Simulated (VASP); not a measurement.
# ScAlN2 (P-3m1) in VASP: relaxation of cell and atoms with PBE

Aim: the relaxation of cell and atoms of ScAlN2 with PBE.

Everything below comes from runs of VASP 6.6.1. Logs are shortened: lines on timing, memory, paths and dates and some standing lists are left out, and cuts for length are marked.

**1. The cell of the first run**

The structure is trigonal, space group P-3m1 (No. 164). Conventional cell: a = 3.171 Å, b = 3.171 Å, c = 5.509 Å, α = 90.00°, β = 90.00°, γ = 120.00°. Within 3.2 Å of Sc (site symmetry -3m) lie 6 N at 2.36 Å and 2 Al at 2.75 Å and 6 Sc at 3.17 Å. Al (site symmetry -3m) has 6 N at 2.23 Å and 2 Sc at 2.75 Å within 2.9 Å. Within 2.9 Å of N (site symmetry 3m) lie 3 Al at 2.23 Å and 3 Sc at 2.36 Å.

The cell was generated, and may not be a known phase.

**2. Relaxation of cell and atoms, PBE**

Contents of INCAR:

```
SYSTEM = ScAlN2
ALGO = Normal
EDIFF = 1E-7
EDIFFG = -0.08
ENCUT = 600
GGA = PE
GGA_COMPAT = .FALSE.
IBRION = 2
ISIF = 3
ISMEAR = 0
LASPH = .TRUE.
LCHARG = .FALSE.
LREAL = .FALSE.
LWAVE = .FALSE.
NELM = 120
NELMIN = 4
NSW = 36
PREC = Accurate
SIGMA = 0.15
```

Contents of KPOINTS:

```
k-points
0
G
  5 5 3
  0 0 0
```

Contents of POSCAR:

```
ScAlN2
1.0
    3.1705220800      0.0000000000      0.0000000000
   -1.5852610400      2.7457526700      0.0000000000
    0.0000000000      0.0000000000      5.5088260200
Sc Al N
1 1 2
Direct
    0.0000000000      0.0000000000      0.5000000000
    0.0000000000      0.0000000000      0.0000000000
    0.3333333300      0.6666666700      0.7702440000
    0.6666666700      0.3333333300      0.2297560000
```

Potentials or basis: VASP PAW PBE potentials, release 64 (Sc_sv, Al, N).

Run with:

```sh
> cat potpaw_PBE.64/Sc_sv/POTCAR potpaw_PBE.64/Al/POTCAR potpaw_PBE.64/N/POTCAR > POTCAR
> mpirun -np 1 vasp_std > vasp.out
```

OUTCAR:

```text
SYSTEM = ScAlN2
   EDIFF = 1E-7
   EDIFFG = -0.08
   ENCUT = 600
   GGA = PE
   IBRION = 2
   ISIF = 3
   ISMEAR = 0
   LASPH = .TRUE.
   LREAL = .FALSE.
   NELM = 120
   NELMIN = 4
   NSW = 36
   PREC = Accurate

 ion  position               nearest neighbor table
   1  0.000  0.000  0.500-   3 2.36   4 2.36   4 2.36   3 2.36   4 2.36   3 2.36   2 2.75   2 2.75

   2  0.000  0.000  0.000-   3 2.23   4 2.23   4 2.23   3 2.23   4 2.23   3 2.23   1 2.75   1 2.75

   3  0.333  0.667  0.770-   2 2.23   2 2.23   2 2.23   1 2.36   1 2.36   1 2.36
   4  0.667  0.333  0.230-   2 2.23   2 2.23   2 2.23   1 2.36   1 2.36   1 2.36

  LATTYP: Found a hexagonal cell.
 ALAT       =     3.1705220800
 C/A-ratio  =     1.7375138482

  Lattice vectors:

 A1 = (   3.1705220800,   0.0000000000,   0.0000000000)
 A2 = (  -1.5852610400,   2.7457526700,   0.0000000000)
 A3 = (   0.0000000000,   0.0000000000,   5.5088260200)

Analysis of symmetry for initial positions (statically):
=====================================================================
 Subroutine PRICEL returns:
 Original cell was already a primitive cell.

 Routine SETGRP: Setting up the symmetry group for a
 hexagonal supercell.

 Subroutine GETGRP returns: Found 12 space group operations
 (whereof 12 operations were pure point group operations)
 out of a pool of 24 trial point group operations.

The static configuration has the point symmetry D_3d.

Analysis of symmetry for dynamics (positions and initial velocities):
=====================================================================
 Subroutine PRICEL returns:
 Original cell was already a primitive cell.

 Routine SETGRP: Setting up the symmetry group for a
 hexagonal supercell.

 Subroutine GETGRP returns: Found 12 space group operations
 (whereof 12 operations were pure point group operations)
 out of a pool of 24 trial point group operations.

The dynamic configuration has the point symmetry D_3d.

 Subroutine INISYM returns: Found 12 space group operations
 (whereof 12 operations are pure point group operations),
 and found     1 'primitive' translations

----------------------------------------------------------------------------------------

                                     Primitive cell

  volume of cell :      47.9569

  direct lattice vectors                    reciprocal lattice vectors
     3.170522080  0.000000000  0.000000000     0.315405468  0.182099431  0.000000000
    -1.585261040  2.745752670  0.000000000     0.000000000  0.364198863  0.000000000
     0.000000000  0.000000000  5.508826020     0.000000000  0.000000000  0.181526880

  length of vectors
     3.170522080  3.170522085  5.508826020     0.364198863  0.364198863  0.181526880

  position of ions in fractional coordinates (direct lattice)
     0.000000000  0.000000000  0.500000000
     0.000000000  0.000000000  0.000000000
     0.333333330  0.666666670  0.770244000
     0.666666670  0.333333330  0.229756000

  ion indices of the primitive-cell ions
   primitive index   ion index
                 1           1
                 2           2
                 3           3
                 4           4

----------------------------------------------------------------------------------------

 KPOINTS: k-points

Automatic generation of k-mesh.
 Grid dimensions read from file:
 generate k-points for:    5    5    3

 Generating k-lattice:

  Cartesian coordinates                     Fractional coordinates (reciprocal lattice)
     0.063081094  0.036419886  0.000000000     0.200000000  0.000000000  0.000000000
     0.000000000  0.072839773  0.000000000     0.000000000  0.200000000  0.000000000
     0.000000000  0.000000000  0.060508960     0.000000000  0.000000000  0.333333333

  Length of vectors
     0.072839773  0.072839773  0.060508960

  Shift w.r.t. Gamma in fractional coordinates (k-lattice)
     0.000000000  0.000000000  0.000000000

 Subroutine IBZKPT returns following result:
 ===========================================

 Found     12 irreducible k-points:

 Following reciprocal coordinates:
            Coordinates               Weight
  0.000000  0.000000  0.000000      1.000000
  0.200000 -0.000000  0.000000      6.000000
  0.400000 -0.000000  0.000000      6.000000
  0.200000  0.200000  0.000000      6.000000
  0.400000  0.200000  0.000000      6.000000
  0.000000  0.000000  0.333333      2.000000
  0.200000 -0.000000  0.333333      6.000000
  0.000000  0.200000  0.333333      6.000000
  0.400000 -0.000000  0.333333      6.000000
  0.000000  0.400000  0.333333      6.000000
  0.200000  0.200000  0.333333     12.000000
  0.400000  0.200000  0.333333     12.000000
   k-points           NKPTS =     12   k-points in BZ     NKDIM =     12   number of bands    NBANDS=     16
   number of dos      NEDOS =    301   number of ions     NIONS =      4
   total plane-waves  NPLWV =  37632
   dimension x,y,z NGX =    28 NGY =   28 NGZ =   48
   dimension x,y,z NGXF=    56 NGYF=   56 NGZF=   96
   ions per type =               1   1   2
   NGX,Y,Z   is equivalent  to a cutoff of  14.68, 14.68, 14.49 a.u.
   NGXF,Y,Z  is equivalent  to a cutoff of  29.36, 29.36, 28.97 a.u.
 SYSTEM =  ScAlN2
   PREC   = accura    normal or accurate (medium, high low for compatibility)
   ISTART =      0    job   : 0-new  1-cont  2-samecut
   ICHARG =      2    charge: 1-file 2-atom 10-const
   ISPIN  =      1    spin polarized calculation?
   LNONCOLLINEAR =      F non collinear calculations
   LSORBIT =      F    spin-orbit coupling
   LASPH  =      T    aspherical Exc in radial PAW
   ENCUT  =  600.0 eV  44.10 Ry    6.64 a.u.   6.33  6.33 11.00*2*pi/ulx,y,z
   NELM   =    120;   NELMIN=  4; NELMDL= -5     # of ELM steps
   EDIFF  = 0.1E-06   stopping-criterion for ELM
   LREAL  =      F    real-space projection
   EDIFFG = -.8E-01   stopping-criterion for IOM
   NSW    =     36    number of steps for IOM
   IBRION =      2    ionic relax: 0-MD 1-quasi-New 2-CG
   NFREE  =      1    steps in history (QN), initial steepest desc. (CG)
   ISIF   =      3    stress and relaxation
   ISYM   =      2    0-nonsym 1-usesym 2-fastsym
   POTIM  = 0.5000    time-step for ionic-motion
   TEBEG  =    0.0;   TEEND  =   0.0 temperature during run
   PSTRESS=    0.0 pullay stress
   NELECT =      24.0000    total number of electrons
   NUPDOWN=      -1.0000    fix difference up-down
   EMIN   =  10.00;   EMAX   =-10.00  energy-range for DOS
   EFERMI =   0.00;   METHOD = LEGACY
   ISMEAR =     0;   SIGMA  =   0.15  broadening in eV -4-tet -1-fermi 0-gaus
   EFERMI_NEDOS =   21; number of points for ismear=-14 and -15
   IALGO  =     38    algorithm
   IMIX   =      4    mixing-type and parameters
     AMIX     =   0.40;   BMIX     =  1.00
     AMIX_MAG =   1.60;   BMIX_MAG =  1.00
  volume/ion in A,a.u.               =      11.99        80.91
  Fermi-wavevector in a.u.,A,eV,Ry     =   1.299755  2.456181 22.985180  1.689363
  Thomas-Fermi vector in A             =   2.430998
   LORBIT       =      0    0 simple, 1 ext, 2 COOP (PROOUT), +10 PAW based schemes
   GGA     = PE    functional components
   LHFCALC =     F    Hartree Fock is set to
   AEXX    =    0.0000 exact exchange contribution
   IVDW    =     0    specifies the selected vdW correction
   LEPSILON=     F    determine dielectric tensor
   LRPA    =     F    only Hartree local field effects (RPA)
 conjugate gradient relaxation of ions
 non-spin polarized calculation
 Gauss-broadening in eV      SIGMA  =   0.15
  energy-cutoff  :      600.00
  volume of cell :       47.96
 maximum number of plane-waves:      1615
 NGX is ok and might be reduce to    28

--------------------------------------- Ionic step        1  -------------------------------------------

 number of electron      24.0000002 magnetization

 Free energy of the ion-electron system (eV)
  ---------------------------------------------------
  ext. energy  EPLUGINS =         0.00000000
  ---------------------------------------------------
  free energy    TOTEN  =       -31.16602009 eV

  energy without entropy =      -31.16601997  energy(sigma->0) =      -31.16602003

------------------------ aborting loop because EDIFF is reached ----------------------------------------

  FORCE on cell =-STRESS in cart. coord.  units (eV):
  Direction    XX          YY          ZZ          XY          YZ          ZX
  --------------------------------------------------------------------------------------
  -------------------------------------------------------------------------------------
  Total       -6.4482721     -6.4482721     -8.4328931     -0.0000000      0.0000000      0.0000000
  in kB     -215.4282656   -215.4282664   -281.7318336     -0.0000000      0.0000000      0.0000000
  external PRESSURE =    -237.5294552 kB  Pullay stress =       0.0000000 kB

 VOLUME and BASIS-vectors are now :
 -----------------------------------------------------------------------------
  energy-cutoff  :      600.00
  volume of cell :       47.96
      direct lattice vectors                 reciprocal lattice vectors
     3.170522080  0.000000000  0.000000000     0.315405468  0.182099431  0.000000000
    -1.585261040  2.745752670  0.000000000     0.000000000  0.364198863  0.000000000
     0.000000000  0.000000000  5.508826020     0.000000000  0.000000000  0.181526880
[... 191 lines left out ...]
 POSITION                                       TOTAL-FORCE (eV/Angst)
 -----------------------------------------------------------------------------------
      3.01187      0.00000      2.60690        -0.000000      0.000000      0.000000
      3.01187      0.00000      0.00000        -0.000000     -0.000000      0.000000
     -0.00000      1.73890      4.01591         0.000000      0.000000      0.091886
      1.50594      0.86945      1.19788        -0.000000     -0.000000     -0.091886
 -----------------------------------------------------------------------------------
    total drift:                                0.000000      0.000000      0.000000

  FREE ENERGIE OF THE ION-ELECTRON SYSTEM (eV)
  ---------------------------------------------------
  free  energy   TOTEN  =       -31.7598053941 eV

  energy  without entropy=      -31.7598053164  energy(sigma->0) =      -31.75980536

--------------------------------------- Ionic step        7  -------------------------------------------

 number of electron      24.0000000 magnetization

 Free energy of the ion-electron system (eV)
  ---------------------------------------------------
  ext. energy  EPLUGINS =         0.00000000
  ---------------------------------------------------
  free energy    TOTEN  =       -31.76020345 eV

  energy without entropy =      -31.76020335  energy(sigma->0) =      -31.76020340

 E-fermi :   7.5856     XC(G=0): -11.8573

 val. band max:        7.0934471654   @ k =   0.0000   0.0000   0.0000
 cond. band min:       8.1105099416   @ k =   0.0000   0.4000   0.3333
 fundamental gap:      1.0170627762
 Fermi energy:         7.5855949630

 k-point     1 :       0.0000    0.0000    0.0000
  band No.  band energies     occupation
      1     -41.3634      2.00000
      2     -20.1944      2.00000
      3     -19.6861      2.00000
      4     -19.6861      2.00000
      5      -8.4456      2.00000
      6      -5.9166      2.00000
[... 8 lines left out ...]
     15      10.3703      0.00000
     16      12.0408      0.00000
[... 229 lines left out ...]
 POSITION                                       TOTAL-FORCE (eV/Angst)
 -----------------------------------------------------------------------------------
      0.00000      0.00000      2.60757        -0.000000      0.000000      0.000000
     -1.50678      2.60983      0.00000        -0.000000      0.000000      0.000000
     -0.00000      1.73989      4.02090         0.000000      0.000000      0.004433
      1.50678      0.86994      1.19425         0.000000     -0.000000     -0.004433
 -----------------------------------------------------------------------------------
    total drift:                               -0.000000     -0.000000     -0.000000

  FREE ENERGIE OF THE ION-ELECTRON SYSTEM (eV)
  ---------------------------------------------------
  free  energy   TOTEN  =       -31.7602034508 eV

  energy  without entropy=      -31.7602033521  energy(sigma->0) =      -31.76020340

 reached required accuracy - stopping structural energy minimisation
```

It took 1.9 min on 1 thread of Intel Xeon 8481C, shared host; peak memory 0.2 GiB.

What came out:

```yaml
Free_energy: -31.7602 eV
Relaxed_volume: 10.25 Å³/atom
Relaxed_cell: a = 3.014 Å, b = 3.014 Å, c = 5.215 Å, α = 90.00°, β = 90.00°, γ = 120.00°
Space_group_after_relaxing_to_0.1_Å: P-3m1 (No. 164)
Energy_gained_by_relaxing: 148.5 meV/atom
Ionic_steps: 7
Pressure_after_relaxing: -0.1 GPa
Largest_force_after_relaxing: 0.004 eV/Å
Band_gap_on_the_k_mesh: 1.02 eV (least direct gap 1.75 eV)
```

Forces on the atoms (eV/Å):
```
Sc   0.000  0.000  0.000
Al   0.000  0.000  0.000
N    0.000  0.000  0.004
N    0.000  0.000 -0.004
```

Step by step:
```
step  energy change (eV)  largest force (eV/Å)  pressure (GPa)  volume (Å³)
   1              0.0000                0.1771          -23.75        47.96
   2             -0.1733                0.5791           30.79        36.64
   3             -0.5867                0.1505           -0.97        41.26
   4             -0.5869                0.1595           -0.32        41.13
   5             -0.5911                0.0495            0.56        40.85
   6             -0.5938                0.0919            0.20        40.96
   7             -0.5942                0.0044           -0.15        41.02
```

Final structure:
```
CELL_PARAMETERS angstrom
3.01357 0.00000 0.00000
-1.50678 2.60983 0.00000
0.00000 0.00000 5.21514
ATOMIC_POSITIONS crystal
Sc 0.00000 0.00000 0.50000
Al 0.00000 0.00000 0.00000
N 0.33333 0.66667 0.77100
N 0.66667 0.33333 0.22900
```

Caveat: the k points lie up to 0.48 Å⁻¹ apart in the final cell. A k mesh can miss the band edges.
